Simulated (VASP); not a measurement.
# BiAs (Pm-3m) in VASP: notebook

Runs on BiAs. Level: LDA. Tasks: single point.

Everything below comes from runs of VASP 6.6.1. Logs are shortened: lines on timing, memory, paths and dates and some standing lists are left out, and cuts for length are marked.

**1. The cell of the first run**

The structure is cubic, space group Pm-3m (No. 221). Conventional cell: a = 3.637 Å, b = 3.637 Å, c = 3.637 Å, α = 90.00°, β = 90.00°, γ = 90.00°. Within 4.1 Å of Bi (site symmetry m-3m) lie 8 As at 3.15 Å and 6 Bi at 3.64 Å. As (site symmetry m-3m) has 8 Bi at 3.15 Å and 6 As at 3.64 Å within 4.1 Å.

**2. Single point, LDA**

Contents of INCAR:

```
PREC = Accurate
ENCUT = 500
EDIFF = 1E-6
ISMEAR = 0
SIGMA = 0.05
LREAL = F
LASPH = T
NELM = 120
ALGO = Normal
ISIF = 2
LWAVE = F
LCHARG = F
GGA = CA
NBANDS = 17
GGA_COMPAT = F
```

Contents of KPOINTS:

```
Automatic mesh
0
Gamma
  6 6 6
```

Contents of POSCAR:

```
BiAs
1.0
    3.6369107557      0.0000000000      0.0000000000
    0.0000000000      3.6369107557      0.0000000000
    0.0000000000      0.0000000000      3.6369107557
Bi As
1 1
Direct
    0.0000000000      0.0000000000      0.0000000000
    0.5000000000      0.5000000000      0.5000000000
```

Potentials or basis: VASP PAW LDA potentials, release 64 (Bi_d, As).

On the command line:

```
cat potpaw_LDA.64/Bi_d/POTCAR potpaw_LDA.64/As/POTCAR > POTCAR
mpirun -np 1 vasp_std > vasp.out
```

OUTCAR:

```text
PREC = Accurate
   ENCUT = 500
   EDIFF = 1E-6
   ISMEAR = 0
   LREAL = F
   LASPH = T
   NELM = 120
   ISIF = 2
   GGA = CA

 ion  position               nearest neighbor table
   1  0.000  0.000  0.000-   2 3.15   2 3.15   2 3.15   2 3.15   2 3.15   2 3.15   2 3.15   2 3.15

   2  0.500  0.500  0.500-   1 3.15   1 3.15   1 3.15   1 3.15   1 3.15   1 3.15   1 3.15   1 3.15

  LATTYP: Found a simple cubic cell.
 ALAT       =     3.6369107557

  Lattice vectors:

 A1 = (   3.6369107557,   0.0000000000,   0.0000000000)
 A2 = (   0.0000000000,   3.6369107557,   0.0000000000)
 A3 = (   0.0000000000,   0.0000000000,   3.6369107557)

Analysis of symmetry for initial positions (statically):
=====================================================================
 Subroutine PRICEL returns:
 Original cell was already a primitive cell.

 Routine SETGRP: Setting up the symmetry group for a
 simple cubic supercell.

 Subroutine GETGRP returns: Found 48 space group operations
 (whereof 48 operations were pure point group operations)
 out of a pool of 48 trial point group operations.

The static configuration has the point symmetry O_h .

Analysis of symmetry for dynamics (positions and initial velocities):
=====================================================================
 Subroutine PRICEL returns:
 Original cell was already a primitive cell.

 Routine SETGRP: Setting up the symmetry group for a
 simple cubic supercell.

 Subroutine GETGRP returns: Found 48 space group operations
 (whereof 48 operations were pure point group operations)
 out of a pool of 48 trial point group operations.

The dynamic configuration has the point symmetry O_h .

 Subroutine INISYM returns: Found 48 space group operations
 (whereof 48 operations are pure point group operations),
 and found     1 'primitive' translations

----------------------------------------------------------------------------------------

                                     Primitive cell

  volume of cell :      48.1059

  direct lattice vectors                    reciprocal lattice vectors
     3.636910756  0.000000000  0.000000000     0.274958630  0.000000000  0.000000000
     0.000000000  3.636910756  0.000000000     0.000000000  0.274958630  0.000000000
     0.000000000  0.000000000  3.636910756     0.000000000  0.000000000  0.274958630

  length of vectors
     3.636910756  3.636910756  3.636910756     0.274958630  0.274958630  0.274958630

  position of ions in fractional coordinates (direct lattice)
     0.000000000  0.000000000  0.000000000
     0.500000000  0.500000000  0.500000000

  ion indices of the primitive-cell ions
   primitive index   ion index
                 1           1
                 2           2

----------------------------------------------------------------------------------------

 KPOINTS: Automatic mesh

Automatic generation of k-mesh.
 Grid dimensions read from file:
 generate k-points for:    6    6    6

 Generating k-lattice:

  Cartesian coordinates                     Fractional coordinates (reciprocal lattice)
     0.045826438  0.000000000  0.000000000     0.166666667  0.000000000  0.000000000
     0.000000000  0.045826438  0.000000000     0.000000000  0.166666667  0.000000000
     0.000000000  0.000000000  0.045826438     0.000000000  0.000000000  0.166666667

  Length of vectors
     0.045826438  0.045826438  0.045826438

  Shift w.r.t. Gamma in fractional coordinates (k-lattice)
     0.000000000  0.000000000  0.000000000

 Subroutine IBZKPT returns following result:
 ===========================================

 Found     20 irreducible k-points:

 Following reciprocal coordinates:
            Coordinates               Weight
  0.000000  0.000000  0.000000      1.000000
  0.166667  0.000000  0.000000      6.000000
  0.333333  0.000000  0.000000      6.000000
  0.500000  0.000000  0.000000      3.000000
  0.166667  0.166667  0.000000     12.000000
  0.333333  0.166667  0.000000     24.000000
[... 12 lines left out ...]
  0.500000  0.500000  0.333333      6.000000
  0.500000  0.500000  0.500000      1.000000
   k-points           NKPTS =     20   k-points in BZ     NKDIM =     20   number of bands    NBANDS=     17
   number of dos      NEDOS =    301   number of ions     NIONS =      2
   total plane-waves  NPLWV =  21952
   dimension x,y,z NGX =    28 NGY =   28 NGZ =   28
   dimension x,y,z NGXF=    56 NGYF=   56 NGZF=   56
   ions per type =               1   1
   NGX,Y,Z   is equivalent  to a cutoff of  12.80, 12.80, 12.80 a.u.
   NGXF,Y,Z  is equivalent  to a cutoff of  25.60, 25.60, 25.60 a.u.
 SYSTEM =  unknown system
   PREC   = accura    normal or accurate (medium, high low for compatibility)
   ISTART =      0    job   : 0-new  1-cont  2-samecut
   ICHARG =      2    charge: 1-file 2-atom 10-const
   ISPIN  =      1    spin polarized calculation?
   LNONCOLLINEAR =      F non collinear calculations
   LSORBIT =      F    spin-orbit coupling
   LASPH  =      T    aspherical Exc in radial PAW
   ENCUT  =  500.0 eV  36.75 Ry    6.06 a.u.   6.63  6.63  6.63*2*pi/ulx,y,z
   NELM   =    120;   NELMIN=  2; NELMDL= -5     # of ELM steps
   EDIFF  = 0.1E-05   stopping-criterion for ELM
   LREAL  =      F    real-space projection
   EDIFFG = 0.1E-04   stopping-criterion for IOM
   NSW    =      0    number of steps for IOM
   IBRION =     -1    ionic relax: 0-MD 1-quasi-New 2-CG
   NFREE  =      0    steps in history (QN), initial steepest desc. (CG)
   ISIF   =      2    stress and relaxation
   ISYM   =      2    0-nonsym 1-usesym 2-fastsym
   POTIM  = 0.5000    time-step for ionic-motion
   TEBEG  =    0.0;   TEEND  =   0.0 temperature during run
   PSTRESS=    0.0 pullay stress
   NELECT =      20.0000    total number of electrons
   NUPDOWN=      -1.0000    fix difference up-down
   EMIN   =  10.00;   EMAX   =-10.00  energy-range for DOS
   EFERMI =   0.00;   METHOD = LEGACY
   ISMEAR =     0;   SIGMA  =   0.05  broadening in eV -4-tet -1-fermi 0-gaus
   EFERMI_NEDOS =   21; number of points for ismear=-14 and -15
   IALGO  =     38    algorithm
   IMIX   =      4    mixing-type and parameters
     AMIX     =   0.40;   BMIX     =  1.00
     AMIX_MAG =   1.60;   BMIX_MAG =  1.00
  volume/ion in A,a.u.               =      24.05       162.32
  Fermi-wavevector in a.u.,A,eV,Ry     =   1.221853  2.308967 20.312464  1.492924
  Thomas-Fermi vector in A             =   2.357020
   LORBIT       =      0    0 simple, 1 ext, 2 COOP (PROOUT), +10 PAW based schemes
   GGA     = CA    functional components
   LHFCALC =     F    Hartree Fock is set to
   AEXX    =    0.0000 exact exchange contribution
   IVDW    =     0    specifies the selected vdW correction
   LEPSILON=     F    determine dielectric tensor
   LRPA    =     F    only Hartree local field effects (RPA)
 non-spin polarized calculation
 Gauss-broadening in eV      SIGMA  =   0.05
  energy-cutoff  :      500.00
  volume of cell :       48.11
 maximum number of plane-waves:      1233
 NGX is ok and might be reduce to    28

 number of electron      19.9999985 magnetization

 Free energy of the ion-electron system (eV)
  ---------------------------------------------------
  ext. energy  EPLUGINS =         0.00000000
  ---------------------------------------------------
  free energy    TOTEN  =        -9.48796161 eV

  energy without entropy =       -9.48539113  energy(sigma->0) =       -9.48667637

 E-fermi :   7.6268     XC(G=0): -10.8775

 val. band max:        7.5573077341   @ k =   0.5000   0.1667   0.1667
 cond. band min:       7.6540990519   @ k =   0.5000   0.3333   0.1667
 fundamental gap:      0.0967913178
 Fermi energy:         7.6268020156

 k-point     1 :       0.0000    0.0000    0.0000
  band No.  band energies     occupation
      1     -15.4898      2.00000
      2     -15.4898      2.00000
      3     -15.3778      2.00000
      4     -15.3778      2.00000
      5     -15.3778      2.00000
      6      -6.6993      2.00000
[... 9 lines left out ...]
     16      19.6942      0.00000
     17      20.2036      0.00000

 k-point     2 :       0.1667    0.0000    0.0000
  band No.  band energies     occupation
      1     -15.4886      2.00000
      2     -15.4654      2.00000
      3     -15.3859      2.00000
      4     -15.3859      2.00000
      5     -15.3771      2.00000
      6      -6.3939      2.00000
[... 9 lines left out ...]
     16      18.2532      0.00000
     17      19.2220      0.00000

 k-point     3 :       0.3333    0.0000    0.0000
  band No.  band energies     occupation
      1     -15.4864      2.00000
      2     -15.4166      2.00000
      3     -15.4019      2.00000
      4     -15.4019      2.00000
      5     -15.3758      2.00000
      6      -5.4931      2.00000
[... 9 lines left out ...]
     16      17.0726      0.00000
     17      19.7719      0.00000

 k-point     4 :       0.5000    0.0000    0.0000
  band No.  band energies     occupation
      1     -15.4852      2.00000
      2     -15.4098      2.00000
      3     -15.4098      2.00000
      4     -15.3922      2.00000
      5     -15.3752      2.00000
      6      -4.2690      2.00000
[... 9 lines left out ...]
     16      20.4720      0.00000
     17      21.0021      0.00000
[... 263 lines left out ...]
      1     -15.4386      2.00000
      2     -15.4360      2.00000
      3     -15.4255      2.00000
      4     -15.3719      2.00000
      5     -15.3468      2.00000
      6      -2.5633      2.00000
[... 9 lines left out ...]
     16      19.7246      0.00000
     17      21.9670      0.00000

 k-point    19 :       0.5000    0.5000    0.3333
  band No.  band energies     occupation
      1     -15.4477      2.00000
      2     -15.4348      2.00000
      3     -15.4348      2.00000
      4     -15.3589      2.00000
      5     -15.3333      2.00000
      6      -2.1832      2.00000
[... 9 lines left out ...]
     16      21.2398      0.00000
     17      22.5946      0.00000

 k-point    20 :       0.5000    0.5000    0.5000
  band No.  band energies     occupation
      1     -15.4449      2.00000
      2     -15.4449      2.00000
      3     -15.4449      2.00000
      4     -15.3328      2.00000
      5     -15.3328      2.00000
      6      -1.8656      2.00000
[... 9 lines left out ...]
     16      23.0057      0.00000
     17      25.0259      0.00000

------------------------ aborting loop because EDIFF is reached ----------------------------------------

  FORCE on cell =-STRESS in cart. coord.  units (eV):
  Direction    XX          YY          ZZ          XY          YZ          ZX
  --------------------------------------------------------------------------------------
  -------------------------------------------------------------------------------------
  Total       -0.3830150     -0.3830150     -0.3830150     -0.0000000     -0.0000000      0.0000000
  in kB      -12.7564099    -12.7564099    -12.7564099     -0.0000000     -0.0000000      0.0000000
  external PRESSURE =     -12.7564099 kB  Pullay stress =       0.0000000 kB

 VOLUME and BASIS-vectors are now :
 -----------------------------------------------------------------------------
  energy-cutoff  :      500.00
  volume of cell :       48.11
      direct lattice vectors                 reciprocal lattice vectors
     3.636910756  0.000000000  0.000000000     0.274958630  0.000000000  0.000000000
     0.000000000  3.636910756  0.000000000     0.000000000  0.274958630  0.000000000
     0.000000000  0.000000000  3.636910756     0.000000000  0.000000000  0.274958630

 POSITION                                       TOTAL-FORCE (eV/Angst)
 -----------------------------------------------------------------------------------
      0.00000      0.00000      0.00000         0.000000      0.000000      0.000000
      1.81846      1.81846      1.81846         0.000000      0.000000      0.000000
 -----------------------------------------------------------------------------------
    total drift:                               -0.000000      0.000000     -0.000000

  FREE ENERGIE OF THE ION-ELECTRON SYSTEM (eV)
  ---------------------------------------------------
  free  energy   TOTEN  =        -9.4879616106 eV

  energy  without entropy=       -9.4853911295  energy(sigma->0) =       -9.48667637
```

Wall time 10 s (1 thread of Intel Xeon 8481C, shared host); peak memory 0.14 GiB.

What came out:

- Free energy: -9.4880 eV
- Pressure: -1.3 GPa
- Band gap on the k mesh: zero (bands 10 and 11 overlap by 3.51 eV)

Levels at points of the mesh, in eV from the Fermi level:
```tsv
k point	band 8	band 9	band 10	band 11	band 12	band 13
(0.00, 0.00, 0.00)	-2.01	-2.01	-2.01	3.86	3.86	5.80
(0.50, 0.00, 0.00)	-0.63	-0.42	0.34	0.34	1.56	1.56
(0.50, 0.50, 0.00)	-5.76	-5.76	0.85	3.04	3.89	3.89
(0.50, 0.50, 0.50)	-2.70	-2.70	-2.70	-2.67	-2.67	-2.67
```

Caveat: spin-orbit coupling is left out, which moves the levels of the heavy elements.

[end of part 1 of 2]

The gap in the log of VASP goes by the Fermi energy; the results here count the filled bands.